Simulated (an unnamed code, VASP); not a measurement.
# ZrC: VASP beside the unnamed code

```
CELL_PARAMETERS angstrom
0.00000 2.33435 2.33435
2.33435 0.00000 2.33435
2.33435 2.33435 0.00000
ATOMIC_POSITIONS crystal
Zr 0.00000 0.00000 0.00000
C 0.50000 0.50000 0.50000
```

Alike in both runs: functional PBEsol; k mesh 16 × 16 × 16; occupations fermi-dirac, width 0.05 eV; no spin polarisation.

The unnamed code relaxed the structure, and its values are those at the end. VASP's run is a single point on that final structure, the one shown.

|  | VASP | unnamed code |
| --- | --- | --- |
| version | VASP 6.6.1 | unnamed code |
| potentials or method | VASP PAW PBE potentials, release 64 (Zr_sv, C) | PAW with the unnamed code's default frozen-core files, scalar-relativistic |
| plane-wave cutoff (eV) | 600 | 420 |
| valence electrons in the cell | 16 | 16 |

The unnamed code gave:

| Quantity | Value |
| --- | --- |
| pressure (GPa) | 0.0 |

Task: What did VASP give for the same quantities?

Result: Pressure (GPa): 0.3.

VASP's potentials were made for PBE, not for PBEsol.

Cost of the runs:

|  | VASP | unnamed code |
| --- | --- | --- |
| wall time | not given | 17 s |
| run on | 1 core | 1 thread |
| processor | Intel Xeon 8259CL | Arm Neoverse V2 |
| launch command | `mpirun -np 1 vasp_std > vasp.out` | `dft run input.yaml --threads 1 --pin off --max-ram 3584MiB --backend cpu --events-out ev --progress --plain --runs-dir out` |

Each run was timed once on a shared host, so it is rough. The unnamed code's time covers its whole relaxation, of 8 steps. The unnamed code was a development build.
